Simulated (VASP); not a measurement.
# Au (Fm-3m) in VASP: single point with PBE

Aim: the single point of Au with PBE.

Program: VASP 6.6.1. These are calculated values, not measurements. Logs are shortened: lines on timing, memory, paths and dates and some standing lists are left out, and cuts for length are marked.

### 1 The cell of the first run

The structure is cubic, space group Fm-3m (No. 225). Conventional cell: a = 4.157 Å, b = 4.157 Å, c = 4.157 Å, α = 90.00°, β = 90.00°, γ = 90.00°. Au (site symmetry m-3m) has 12 Au at 2.94 Å within 3.9 Å.

### 2 Single point, PBE, non-collinear spin, zero start, spin-orbit coupling

INCAR reads:

```
PREC = Accurate ; ENCUT = 500
EDIFF = 1E-6 ; ISMEAR = -1
SIGMA = 0.1 ; LREAL = F
LASPH = T ; NELM = 200
ALGO = Normal ; ISIF = 2
LWAVE = F ; LCHARG = F
LNONCOLLINEAR = T ; MAGMOM = 0 0 0
LORBIT = 11 ; LSORBIT = T
GGA_COMPAT = F ; LORBMOM = T
LMAXMIX = 4 ; GGA = PE
NBANDS = 22
```

KPOINTS reads:

```
Automatic mesh
0
Gamma
  13 13 13
```

POSCAR reads:

```
Au
1.0
    0.0000000000      2.0782552709      2.0782552709
    2.0782552709      0.0000000000      2.0782552709
    2.0782552709      2.0782552709      0.0000000000
Au
1
Direct
    0.0000000000      0.0000000000      0.0000000000
```

Potentials or basis: VASP PAW PBE potentials, release 64 (Au).

Launch:

```bash
$ cat potpaw_PBE.64/Au/POTCAR > POTCAR
$ mpirun -np 1 vasp_ncl > vasp.out
```

OUTCAR:

```text
PREC = Accurate
   ENCUT = 500
   EDIFF = 1E-6
   ISMEAR = -1
   LREAL = F
   LASPH = T
   NELM = 200
   ISIF = 2
   LNONCOLLINEAR = T
   LORBIT = 11
   LSORBIT = T
   GGA = PE

 ion  position               nearest neighbor table
   1  0.000  0.000  0.000-

  LATTYP: Found a face centered cubic cell.
 ALAT       =     4.1565105418

  Lattice vectors:

 A1 = (   0.0000000000,   2.0782552709,   2.0782552709)
 A2 = (   2.0782552709,   0.0000000000,   2.0782552709)
 A3 = (   2.0782552709,   2.0782552709,   0.0000000000)

Analysis of symmetry for initial positions (statically):
=====================================================================
 Subroutine PRICEL returns:
 Original cell was already a primitive cell.

 Routine SETGRP: Setting up the symmetry group for a
 face centered cubic supercell.

 Subroutine GETGRP returns: Found 48 space group operations
 (whereof 48 operations were pure point group operations)
 out of a pool of 48 trial point group operations.

The static configuration has the point symmetry O_h .

Analysis of symmetry for dynamics (positions and initial velocities):
=====================================================================
 Subroutine PRICEL returns:
 Original cell was already a primitive cell.

 Routine SETGRP: Setting up the symmetry group for a
 face centered cubic supercell.

 Subroutine GETGRP returns: Found 48 space group operations
 (whereof 48 operations were pure point group operations)
 out of a pool of 48 trial point group operations.

The dynamic configuration has the point symmetry O_h .

Analysis of structural, dynamic, and magnetic symmetry:
=====================================================================
 Subroutine PRICEL returns:
 Original cell was already a primitive cell.

 Routine SETGRP: Setting up the symmetry group for a
 face centered cubic supercell.

 Subroutine GETGRP returns: Found 48 space group operations
 (whereof 48 operations were pure point group operations)
 out of a pool of 48 trial point group operations.

The overall configuration has the point symmetry O_h .

 Subroutine INISYM returns: Found 48 space group operations
 (whereof 48 operations are pure point group operations),
 and found     1 'primitive' translations

----------------------------------------------------------------------------------------

                                     Primitive cell

  volume of cell :      17.9526

  direct lattice vectors                    reciprocal lattice vectors
     0.000000000  2.078255271  2.078255271    -0.240586422  0.240586422  0.240586422
     2.078255271  0.000000000  2.078255271     0.240586422 -0.240586422  0.240586422
     2.078255271  2.078255271  0.000000000     0.240586422  0.240586422 -0.240586422

  length of vectors
     2.939096790  2.939096790  2.939096790     0.416707907  0.416707907  0.416707907

  position of ions in fractional coordinates (direct lattice)
     0.000000000  0.000000000  0.000000000

  ion indices of the primitive-cell ions
   primitive index   ion index
                 1           1

----------------------------------------------------------------------------------------

 KPOINTS: Automatic mesh

Automatic generation of k-mesh.
 Grid dimensions read from file:
 generate k-points for:   13   13   13

 Generating k-lattice:

  Cartesian coordinates                     Fractional coordinates (reciprocal lattice)
    -0.018506648  0.018506648  0.018506648     0.076923077  0.000000000  0.000000000
     0.018506648 -0.018506648  0.018506648     0.000000000  0.076923077  0.000000000
     0.018506648  0.018506648 -0.018506648     0.000000000  0.000000000  0.076923077

  Length of vectors
     0.032054454  0.032054454  0.032054454

  Shift w.r.t. Gamma in fractional coordinates (k-lattice)
     0.000000000  0.000000000  0.000000000

 Subroutine IBZKPT returns following result:
 ===========================================

 Found     84 irreducible k-points:

 Following reciprocal coordinates:
            Coordinates               Weight
  0.000000  0.000000  0.000000      1.000000
  0.076923  0.000000  0.000000      8.000000
  0.153846  0.000000  0.000000      8.000000
  0.230769  0.000000  0.000000      8.000000
  0.307692  0.000000  0.000000      8.000000
  0.384615  0.000000  0.000000      8.000000
[... 16 lines left out ...]
  0.384615  0.153846  0.000000     24.000000
  0.461538  0.153846  0.000000     24.000000
 [... further k-points ...]
   k-points           NKPTS =     84   k-points in BZ     NKDIM =     84   number of bands    NBANDS=     22
   number of dos      NEDOS =    301   number of ions     NIONS =      1
   total plane-waves  NPLWV =  13824
   dimension x,y,z NGX =    24 NGY =   24 NGZ =   24
   dimension x,y,z NGXF=    48 NGYF=   48 NGZF=   48
   ions per type =               1
   NGX,Y,Z   is equivalent  to a cutoff of  13.58, 13.58, 13.58 a.u.
   NGXF,Y,Z  is equivalent  to a cutoff of  27.15, 27.15, 27.15 a.u.
 SYSTEM =  unknown system
   PREC   = accura    normal or accurate (medium, high low for compatibility)
   ISTART =      0    job   : 0-new  1-cont  2-samecut
   ICHARG =      2    charge: 1-file 2-atom 10-const
   ISPIN  =      1    spin polarized calculation?
   LNONCOLLINEAR =      T non collinear calculations
   LSORBIT =      T    spin-orbit coupling
   LASPH  =      T    aspherical Exc in radial PAW
   ENCUT  =  500.0 eV  36.75 Ry    6.06 a.u.   5.36  5.36  5.36*2*pi/ulx,y,z
   NELM   =    200;   NELMIN=  2; NELMDL= -5     # of ELM steps
   EDIFF  = 0.1E-05   stopping-criterion for ELM
   LREAL  =      F    real-space projection
   EDIFFG = 0.1E-04   stopping-criterion for IOM
   NSW    =      0    number of steps for IOM
   IBRION =     -1    ionic relax: 0-MD 1-quasi-New 2-CG
   NFREE  =      0    steps in history (QN), initial steepest desc. (CG)
   ISIF   =      2    stress and relaxation
   ISYM   =      2    0-nonsym 1-usesym 2-fastsym
   POTIM  = 0.5000    time-step for ionic-motion
   TEBEG  =    0.0;   TEEND  =   0.0 temperature during run
   PSTRESS=    0.0 pullay stress
   NELECT =      11.0000    total number of electrons
   NUPDOWN=      -1.0000    fix difference up-down
   EMIN   =  10.00;   EMAX   =-10.00  energy-range for DOS
   EFERMI =   0.00;   METHOD = LEGACY
   ISMEAR =    -1;   SIGMA  =   0.10  broadening in eV -4-tet -1-fermi 0-gaus
   EFERMI_NEDOS =   21; number of points for ismear=-14 and -15
   IALGO  =     38    algorithm
   IMIX   =      4    mixing-type and parameters
     AMIX     =   0.40;   BMIX     =  1.00
     AMIX_MAG =   1.60;   BMIX_MAG =  1.00
  volume/ion in A,a.u.               =      17.95       121.15
  Fermi-wavevector in a.u.,A,eV,Ry     =   1.390476  2.627619 26.305825  1.933424
  Thomas-Fermi vector in A             =   2.514407
   LORBIT       =     11    0 simple, 1 ext, 2 COOP (PROOUT), +10 PAW based schemes
   GGA     = PE    functional components
   LHFCALC =     F    Hartree Fock is set to
   AEXX    =    0.0000 exact exchange contribution
   IVDW    =     0    specifies the selected vdW correction
   LEPSILON=     F    determine dielectric tensor
   LRPA    =     F    only Hartree local field effects (RPA)
  energy-cutoff  :      500.00
  volume of cell :       17.95
 maximum number of plane-waves:       942
 NGX is ok and might be reduce to    24

 number of electron      11.0000001 magnetization       0.0000000      0.0000000      0.0000000

 number of electron      11.0000002 magnetization       0.0000000     -0.0000000     -0.0000000

 number of electron      11.0000002 magnetization      -0.0000000      0.0000000      0.0000000

 Free energy of the ion-electron system (eV)
  ---------------------------------------------------
  ext. energy  EPLUGINS =         0.00000000
  ---------------------------------------------------
  free energy    TOTEN  =        -3.51140345 eV

  energy without entropy =       -3.50164349  energy(sigma->0) =       -3.50652347

 E-fermi :   8.7517     XC(G=0): -12.4169

 val. band max:        8.7426282314   @ k =   0.4615   0.3077   0.0000
 cond. band min:       8.7686486542   @ k =   0.4615   0.3846   0.0000
 fundamental gap:      0.0260204229
 Fermi energy:         8.7516719740

 k-point     1 :       0.0000    0.0000    0.0000
  band No.  band energies     occupation
      1      -0.6908      1.00000
      2      -0.6908      1.00000
      3       3.5515      1.00000
      4       3.5515      1.00000
      5       3.5515      1.00000
      6       3.5515      1.00000
[... 14 lines left out ...]
     21      31.6617      0.00000
     22      31.6617      0.00000

 k-point     2 :       0.0769    0.0000    0.0000
  band No.  band energies     occupation
      1      -0.4956      1.00000
      2      -0.4956      1.00000
      3       3.5543      1.00000
      4       3.5543      1.00000
      5       3.5786      1.00000
      6       3.5786      1.00000
[... 14 lines left out ...]
     21      32.0992      0.00000
     22      32.0992      0.00000

 k-point     3 :       0.1538    0.0000    0.0000
  band No.  band energies     occupation
      1       0.0575      1.00000
      2       0.0575      1.00000
      3       3.5559      1.00000
      4       3.5559      1.00000
      5       3.6294      1.00000
      6       3.6294      1.00000
[... 14 lines left out ...]
     21      30.5448      0.00000
     22      30.5448      0.00000
[... 476 lines left out ...]
 k-point    23 :       0.3846    0.1538    0.0000
  band No.  band energies     occupation
      1       2.0612      1.00000
      2       2.0612      1.00000
      3       3.4719      1.00000
      4       3.4719      1.00000
      5       3.9394      1.00000
      6       3.9394      1.00000
[... 14 lines left out ...]
     21      31.5258      0.00000
     22      31.5258      0.00000

 k-point    24 :       0.4615    0.1538    0.0000
  band No.  band energies     occupation
      1       2.1376      1.00000
      2       2.1376      1.00000
      3       3.4656      1.00000
      4       3.4656      1.00000
      5       4.4492      1.00000
      6       4.4492      1.00000
[... 14 lines left out ...]
     21      33.0298      0.00000
     22      33.0298      0.00000

 [... further k-points ...]

------------------------ aborting loop because EDIFF is reached ----------------------------------------

  FORCE on cell =-STRESS in cart. coord.  units (eV):
  Direction    XX          YY          ZZ          XY          YZ          ZX
  --------------------------------------------------------------------------------------
  -------------------------------------------------------------------------------------
  Total       -0.1489693     -0.1489693     -0.1489693      0.0000000      0.0000000      0.0000000
  in kB      -13.2947615    -13.2947615    -13.2947615      0.0000000      0.0000000      0.0000000
  external PRESSURE =     -13.2947615 kB  Pullay stress =       0.0000000 kB

 VOLUME and BASIS-vectors are now :
 -----------------------------------------------------------------------------
  energy-cutoff  :      500.00
  volume of cell :       17.95
      direct lattice vectors                 reciprocal lattice vectors
     0.000000000  2.078255271  2.078255271    -0.240586422  0.240586422  0.240586422
     2.078255271  0.000000000  2.078255271     0.240586422 -0.240586422  0.240586422
     2.078255271  2.078255271  0.000000000     0.240586422  0.240586422 -0.240586422

 POSITION                                       TOTAL-FORCE (eV/Angst)
 -----------------------------------------------------------------------------------
      0.00000      0.00000      0.00000         0.000000      0.000000      0.000000
 -----------------------------------------------------------------------------------
    total drift:                               -0.000000      0.000000     -0.000000

  FREE ENERGIE OF THE ION-ELECTRON SYSTEM (eV)
  ---------------------------------------------------
  free  energy   TOTEN  =        -3.5114034465 eV

  energy  without entropy=       -3.5016434907  energy(sigma->0) =       -3.50652347

 orbital moment (x)

 # of ion     p       d       tot
 ----------------------------------------
  1         0.000   0.000   0.000
 ----------------------------------------
            0.000   0.000   0.000

 orbital moment (y)

 # of ion     p       d       tot
 ----------------------------------------
  1         0.000  -0.000  -0.000
 ----------------------------------------
            0.000  -0.000  -0.000

 orbital moment (z)

 # of ion     p       d       tot
 ----------------------------------------
  1         0.000   0.000   0.000
 ----------------------------------------
            0.000   0.000   0.000

 Spin-Orbit-Coupling matrix elements

 Ion:    1  E_soc:     -0.5730865
 l=   1
     0.0000000    -0.0242923    -0.0242923
    -0.0242923     0.0000000    -0.0242923
    -0.0242923    -0.0242923     0.0000000
 l=   2
     0.0000000    -0.0154923     0.0000000    -0.0154923    -0.0557298
    -0.0154923     0.0000000    -0.0417974    -0.0154923    -0.0139325
     0.0000000    -0.0417974     0.0000000    -0.0417974     0.0000000
    -0.0154923    -0.0154923    -0.0417974     0.0000000    -0.0139325
    -0.0557298    -0.0139325     0.0000000    -0.0139325     0.0000000
 l=   3
     0.0000000     0.0000000     0.0000000     0.0000000     0.0000000     0.0000000     0.0000000
     0.0000000     0.0000000     0.0000000     0.0000000     0.0000000     0.0000000     0.0000000
     0.0000000     0.0000000     0.0000000     0.0000000     0.0000000     0.0000000     0.0000000
     0.0000000     0.0000000     0.0000000     0.0000000     0.0000000     0.0000000     0.0000000
     0.0000000     0.0000000     0.0000000     0.0000000     0.0000000     0.0000000     0.0000000
     0.0000000     0.0000000     0.0000000     0.0000000     0.0000000     0.0000000     0.0000000
     0.0000000     0.0000000     0.0000000     0.0000000     0.0000000     0.0000000     0.0000000

 total charge

# of ion       s       p       d       tot
------------------------------------------
    1        0.524   0.333   8.735   9.591

 magnetization (x)

# of ion       s       p       d       tot
------------------------------------------
    1       -0.000   0.000   0.000   0.000

 magnetization (y)

# of ion       s       p       d       tot
------------------------------------------
    1       -0.000   0.000   0.000   0.000

 magnetization (z)

# of ion       s       p       d       tot
------------------------------------------
    1        0.000   0.000   0.000   0.000
```

Wall time 40 s (1 thread of Intel Xeon 8481C, shared host); peak memory 0.22 GiB.

What came out:

* Free energy: -3.5114 eV
* Pressure: -1.3 GPa
* Net moment: 0.00 μB per cell
* Valence electrons inside the program's atomic spheres: Au 9.59

Moments on the atoms (μB; x, y, z):
```
Au  0.00 0.00 0.00
```
